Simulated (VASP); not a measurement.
# CaO (Fm-3m) in VASP: a series of runs

The runs below take CaO through relaxation of cell and atoms, single point, with PBE.

All numbers are computed with VASP 6.6.1; they aren't measurements. Logs are shortened: lines on timing, memory, paths and dates and some standing lists are left out, and cuts for length are marked.

### 1 The cell of the first run

The structure is cubic, space group Fm-3m (No. 225). The conventional cell has a = 4.813 Å, b = 4.813 Å, c = 4.813 Å, α = 90.00°, β = 90.00°, γ = 90.00°. Ca (site symmetry m-3m) has 6 O at 2.41 Å within 3.2 Å. Within 3.2 Å of O (site symmetry m-3m) lie 6 Ca at 2.41 Å.

### 2 Relaxation of cell and atoms, PBE

INCAR

```
SYSTEM = CaO
  PREC = Accurate
  ENCUT = 600
  EDIFF = 1E-7
  ISMEAR = 0
  SIGMA = 0.02
  LREAL = .FALSE.
  LASPH = .TRUE.
  NELM = 120
  ALGO = Normal
  ISIF = 3
  LWAVE = .FALSE.
  LCHARG = .FALSE.
  GGA = PE
  IBRION = 2
  NSW = 100
  EDIFFG = -0.002
  GGA_COMPAT = .FALSE.
  NELMIN = 4
```

KPOINTS

```
Automatic mesh
0
G
  12 12 12
  0 0 0
```

POSCAR

```
CaO
1.0
    0.0000000000      2.4065000000      2.4065000000
    2.4065000000      0.0000000000      2.4065000000
    2.4065000000      2.4065000000      0.0000000000
Ca O
1 1
Direct
    0.0000000000      0.0000000000      0.0000000000
    0.5000000000      0.5000000000      0.5000000000
```

Potentials or basis: VASP PAW PBE potentials, release 64 (Ca_sv, O).

On the command line:

```
$ cat potpaw_PBE.64/Ca_sv/POTCAR potpaw_PBE.64/O/POTCAR > POTCAR
$ mpirun -np 1 vasp_std > vasp.out
```

OUTCAR:

```text
SYSTEM = CaO
   PREC = Accurate
   ENCUT = 600
   EDIFF = 1E-7
   ISMEAR = 0
   LREAL = .FALSE.
   LASPH = .TRUE.
   NELM = 120
   ISIF = 3
   GGA = PE
   IBRION = 2
   NSW = 100
   EDIFFG = -0.002
   NELMIN = 4

 ion  position               nearest neighbor table
   1  0.000  0.000  0.000-   2 2.41   2 2.41   2 2.41   2 2.41   2 2.41   2 2.41
   2  0.500  0.500  0.500-   1 2.41   1 2.41   1 2.41   1 2.41   1 2.41   1 2.41

  LATTYP: Found a face centered cubic cell.
 ALAT       =     4.8130000000

  Lattice vectors:

 A1 = (   0.0000000000,   2.4065000000,   2.4065000000)
 A2 = (   2.4065000000,   0.0000000000,   2.4065000000)
 A3 = (   2.4065000000,   2.4065000000,   0.0000000000)

Analysis of symmetry for initial positions (statically):
=====================================================================
 Subroutine PRICEL returns:
 Original cell was already a primitive cell.

 Routine SETGRP: Setting up the symmetry group for a
 face centered cubic supercell.

 Subroutine GETGRP returns: Found 48 space group operations
 (whereof 48 operations were pure point group operations)
 out of a pool of 48 trial point group operations.

The static configuration has the point symmetry O_h .

Analysis of symmetry for dynamics (positions and initial velocities):
=====================================================================
 Subroutine PRICEL returns:
 Original cell was already a primitive cell.

 Routine SETGRP: Setting up the symmetry group for a
 face centered cubic supercell.

 Subroutine GETGRP returns: Found 48 space group operations
 (whereof 48 operations were pure point group operations)
 out of a pool of 48 trial point group operations.

The dynamic configuration has the point symmetry O_h .

 Subroutine INISYM returns: Found 48 space group operations
 (whereof 48 operations are pure point group operations),
 and found     1 'primitive' translations

----------------------------------------------------------------------------------------

                                     Primitive cell

  volume of cell :      27.8732

  direct lattice vectors                    reciprocal lattice vectors
     0.000000000  2.406500000  2.406500000    -0.207770621  0.207770621  0.207770621
     2.406500000  0.000000000  2.406500000     0.207770621 -0.207770621  0.207770621
     2.406500000  2.406500000  0.000000000     0.207770621  0.207770621 -0.207770621

  length of vectors
     3.403304938  3.403304938  3.403304938     0.359869272  0.359869272  0.359869272

  position of ions in fractional coordinates (direct lattice)
     0.000000000  0.000000000  0.000000000
     0.500000000  0.500000000  0.500000000

  ion indices of the primitive-cell ions
   primitive index   ion index
                 1           1
                 2           2

----------------------------------------------------------------------------------------

 KPOINTS: Automatic mesh

Automatic generation of k-mesh.
 Grid dimensions read from file:
 generate k-points for:   12   12   12

 Generating k-lattice:

  Cartesian coordinates                     Fractional coordinates (reciprocal lattice)
    -0.017314218  0.017314218  0.017314218     0.083333333  0.000000000  0.000000000
     0.017314218 -0.017314218  0.017314218     0.000000000  0.083333333  0.000000000
     0.017314218  0.017314218 -0.017314218     0.000000000  0.000000000  0.083333333

  Length of vectors
     0.029989106  0.029989106  0.029989106

  Shift w.r.t. Gamma in fractional coordinates (k-lattice)
     0.000000000  0.000000000  0.000000000

 Subroutine IBZKPT returns following result:
 ===========================================

 Found     72 irreducible k-points:

 Following reciprocal coordinates:
            Coordinates               Weight
  0.000000  0.000000  0.000000      1.000000
  0.083333  0.000000  0.000000      8.000000
  0.166667  0.000000  0.000000      8.000000
  0.250000  0.000000  0.000000      8.000000
  0.333333  0.000000  0.000000      8.000000
  0.416667  0.000000  0.000000      8.000000
[... 16 lines left out ...]
  0.500000  0.166667  0.000000     24.000000
 -0.416667  0.166667  0.000000     24.000000
 [... further k-points ...]
   k-points           NKPTS =     72   k-points in BZ     NKDIM =     72   number of bands    NBANDS=     12
   number of dos      NEDOS =    301   number of ions     NIONS =      2
   total plane-waves  NPLWV =  21952
   dimension x,y,z NGX =    28 NGY =   28 NGZ =   28
   dimension x,y,z NGXF=    56 NGYF=   56 NGZF=   56
   ions per type =               1   1
   NGX,Y,Z   is equivalent  to a cutoff of  13.68, 13.68, 13.68 a.u.
   NGXF,Y,Z  is equivalent  to a cutoff of  27.36, 27.36, 27.36 a.u.
 SYSTEM =  CaO
   PREC   = accura    normal or accurate (medium, high low for compatibility)
   ISTART =      0    job   : 0-new  1-cont  2-samecut
   ICHARG =      2    charge: 1-file 2-atom 10-const
   ISPIN  =      1    spin polarized calculation?
   LNONCOLLINEAR =      F non collinear calculations
   LSORBIT =      F    spin-orbit coupling
   LASPH  =      T    aspherical Exc in radial PAW
   ENCUT  =  600.0 eV  44.10 Ry    6.64 a.u.   6.80  6.80  6.80*2*pi/ulx,y,z
   NELM   =    120;   NELMIN=  4; NELMDL= -5     # of ELM steps
   EDIFF  = 0.1E-06   stopping-criterion for ELM
   LREAL  =      F    real-space projection
   EDIFFG = -.2E-02   stopping-criterion for IOM
   NSW    =    100    number of steps for IOM
   IBRION =      2    ionic relax: 0-MD 1-quasi-New 2-CG
   NFREE  =      1    steps in history (QN), initial steepest desc. (CG)
   ISIF   =      3    stress and relaxation
   ISYM   =      2    0-nonsym 1-usesym 2-fastsym
   POTIM  = 0.5000    time-step for ionic-motion
   TEBEG  =    0.0;   TEEND  =   0.0 temperature during run
   PSTRESS=    0.0 pullay stress
   NELECT =      16.0000    total number of electrons
   NUPDOWN=      -1.0000    fix difference up-down
   EMIN   =  10.00;   EMAX   =-10.00  energy-range for DOS
   EFERMI =   0.00;   METHOD = LEGACY
   ISMEAR =     0;   SIGMA  =   0.02  broadening in eV -4-tet -1-fermi 0-gaus
   EFERMI_NEDOS =   21; number of points for ismear=-14 and -15
   IALGO  =     38    algorithm
   IMIX   =      4    mixing-type and parameters
     AMIX     =   0.40;   BMIX     =  1.00
     AMIX_MAG =   1.60;   BMIX_MAG =  1.00
  volume/ion in A,a.u.               =      13.94        94.05
  Fermi-wavevector in a.u.,A,eV,Ry     =   1.360564  2.571093 25.186211  1.851134
  Thomas-Fermi vector in A             =   2.487215
   LORBIT       =      0    0 simple, 1 ext, 2 COOP (PROOUT), +10 PAW based schemes
   GGA     = PE    functional components
   LHFCALC =     F    Hartree Fock is set to
   AEXX    =    0.0000 exact exchange contribution
   IVDW    =     0    specifies the selected vdW correction
   LEPSILON=     F    determine dielectric tensor
   LRPA    =     F    only Hartree local field effects (RPA)
 conjugate gradient relaxation of ions
 non-spin polarized calculation
 Gauss-broadening in eV      SIGMA  =   0.02
  energy-cutoff  :      600.00
  volume of cell :       27.87
 maximum number of plane-waves:       950
   NGX = 13   NGY = 13   NGZ = 13

--------------------------------------- Ionic step        1  -------------------------------------------

 number of electron      15.9999998 magnetization

 Free energy of the ion-electron system (eV)
  ---------------------------------------------------
  ext. energy  EPLUGINS =         0.00000000
  ---------------------------------------------------
  free energy    TOTEN  =       -12.80506882 eV

  energy without entropy =      -12.80506882  energy(sigma->0) =      -12.80506882

------------------------ aborting loop because EDIFF is reached ----------------------------------------

  FORCE on cell =-STRESS in cart. coord.  units (eV):
  Direction    XX          YY          ZZ          XY          YZ          ZX
  --------------------------------------------------------------------------------------
  -------------------------------------------------------------------------------------
  Total        0.2921438      0.2921438      0.2921438      0.0000000      0.0000000      0.0000000
  in kB       16.7926655     16.7926655     16.7926655      0.0000000      0.0000000      0.0000000
  external PRESSURE =      16.7926655 kB  Pullay stress =       0.0000000 kB

 VOLUME and BASIS-vectors are now :
 -----------------------------------------------------------------------------
  energy-cutoff  :      600.00
  volume of cell :       27.87
      direct lattice vectors                 reciprocal lattice vectors
     0.000000000  2.406500000  2.406500000    -0.207770621  0.207770621  0.207770621
     2.406500000  0.000000000  2.406500000     0.207770621 -0.207770621  0.207770621
     2.406500000  2.406500000  0.000000000     0.207770621  0.207770621 -0.207770621
[... 37 lines left out ...]
 POSITION                                       TOTAL-FORCE (eV/Angst)
 -----------------------------------------------------------------------------------
      2.42346      2.42346      4.84692        -0.000000     -0.000000     -0.000000
      2.42346      2.42346      2.42346         0.000000      0.000000      0.000000
 -----------------------------------------------------------------------------------
    total drift:                                0.000000      0.000000      0.000000

  FREE ENERGIE OF THE ION-ELECTRON SYSTEM (eV)
  ---------------------------------------------------
  free  energy   TOTEN  =       -12.8070083106 eV

  energy  without entropy=      -12.8070083106  energy(sigma->0) =      -12.80700831

--------------------------------------- Ionic step        3  -------------------------------------------

 number of electron      16.0000000 magnetization

 Free energy of the ion-electron system (eV)
  ---------------------------------------------------
  ext. energy  EPLUGINS =         0.00000000
  ---------------------------------------------------
  free energy    TOTEN  =       -12.80730306 eV

  energy without entropy =      -12.80730306  energy(sigma->0) =      -12.80730306

 E-fermi :   2.4482     XC(G=0): -10.3808

 val. band max:        2.2385749997   @ k =   0.0000   0.0000   0.0000
 cond. band min:       5.8802245169   @ k =   0.5000   0.5000   0.0000
 fundamental gap:      3.6416495172
 Fermi energy:         2.4481509216

 k-point     1 :       0.0000    0.0000    0.0000
  band No.  band energies     occupation
      1     -35.4774      2.00000
      2     -16.2552      2.00000
      3     -16.2552      2.00000
      4     -16.2552      2.00000
      5     -13.2564      2.00000
      6       2.2386      2.00000
      7       2.2386      2.00000
      8       2.2386      2.00000
      9       6.7961      0.00000
     10       8.4167      0.00000
     11       8.4167      0.00000
     12       8.4167      0.00000

 k-point     2 :       0.0833    0.0000    0.0000
  band No.  band energies     occupation
      1     -35.4711      2.00000
      2     -16.3456      2.00000
      3     -16.2587      2.00000
      4     -16.2587      2.00000
      5     -13.1608      2.00000
      6       1.9827      2.00000
      7       2.1437      2.00000
      8       2.1437      2.00000
      9       7.1209      0.00000
     10       8.3903      0.00000
     11       8.5333      0.00000
     12       8.5333      0.00000
[... 316 lines left out ...]
 k-point    24 :      -0.4167    0.1667    0.0000
  band No.  band energies     occupation
      1     -35.3745      2.00000
      2     -17.1533      2.00000
      3     -16.4309      2.00000
      4     -16.3305      2.00000
      5     -12.3009      2.00000
      6       0.0008      2.00000
      7       1.1323      2.00000
      8       1.1495      2.00000
      9       9.0351      0.00000
     10       9.3610      0.00000
     11      10.5406      0.00000
     12      11.1264      0.00000

 [... further k-points ...]

------------------------ aborting loop because EDIFF is reached ----------------------------------------

  FORCE on cell =-STRESS in cart. coord.  units (eV):
  Direction    XX          YY          ZZ          XY          YZ          ZX
  --------------------------------------------------------------------------------------
  -------------------------------------------------------------------------------------
  Total        0.0005609      0.0005609      0.0005609      0.0000000      0.0000000      0.0000000
  in kB        0.0317476      0.0317476      0.0317476      0.0000000      0.0000000      0.0000000
  external PRESSURE =       0.0317476 kB  Pullay stress =       0.0000000 kB

 VOLUME and BASIS-vectors are now :
 -----------------------------------------------------------------------------
  energy-cutoff  :      600.00
  volume of cell :       28.31
      direct lattice vectors                 reciprocal lattice vectors
     0.000000000  2.418888547  2.418888547    -0.206706506  0.206706506  0.206706506
     2.418888547  0.000000000  2.418888547     0.206706506 -0.206706506  0.206706506
     2.418888547  2.418888547  0.000000000     0.206706506  0.206706506 -0.206706506

 POSITION                                       TOTAL-FORCE (eV/Angst)
 -----------------------------------------------------------------------------------
      0.00000      0.00000      0.00000        -0.000000     -0.000000     -0.000000
      2.41889      2.41889      2.41889         0.000000      0.000000      0.000000
 -----------------------------------------------------------------------------------
    total drift:                                0.000000      0.000000      0.000000

  FREE ENERGIE OF THE ION-ELECTRON SYSTEM (eV)
  ---------------------------------------------------
  free  energy   TOTEN  =       -12.8073030552 eV

  energy  without entropy=      -12.8073030552  energy(sigma->0) =      -12.80730306

 reached required accuracy - stopping structural energy minimisation
```

It took 1.9 min on 1 thread of Intel Xeon 8481C, shared host; peak memory 0.19 GiB.

Results:

```yaml
Free_energy: -12.8073 eV
Relaxed_volume: 14.15 Å³/atom
Relaxed_cell: a = 3.421 Å, b = 3.421 Å, c = 3.421 Å, α = 60.00°, β = 60.00°, γ = 60.00°
Space_group_after_relaxing_to_0.1_Å: Fm-3m (No. 225)
Energy_gained_by_relaxing: 1.1 meV/atom
Ionic_steps: 3
Pressure_after_relaxing: 0.0 GPa
Band_gap_on_the_k_mesh: 3.64 eV (least direct gap 4.02 eV)
```

Step by step:
```
step  energy change (eV)  largest force (eV/Å)  pressure (GPa)  volume (Å³)
   1              0.0000                0.0000            1.68        27.87
   2             -0.0019                0.0000           -0.59        28.47
   3             -0.0022                0.0000            0.00        28.31
```

Final structure:
```yaml
crystal:
  lattice:
    - [0.00000, 2.41889, 2.41889]
    - [2.41889, 0.00000, 2.41889]
    - [2.41889, 2.41889, 0.00000]
  atoms:
    - { symbol: Ca, position: [0.00000, 0.00000, 0.00000] }
    - { symbol: O, position: [0.50000, 0.50000, 0.50000] }
```

[end of part 1 of 2]
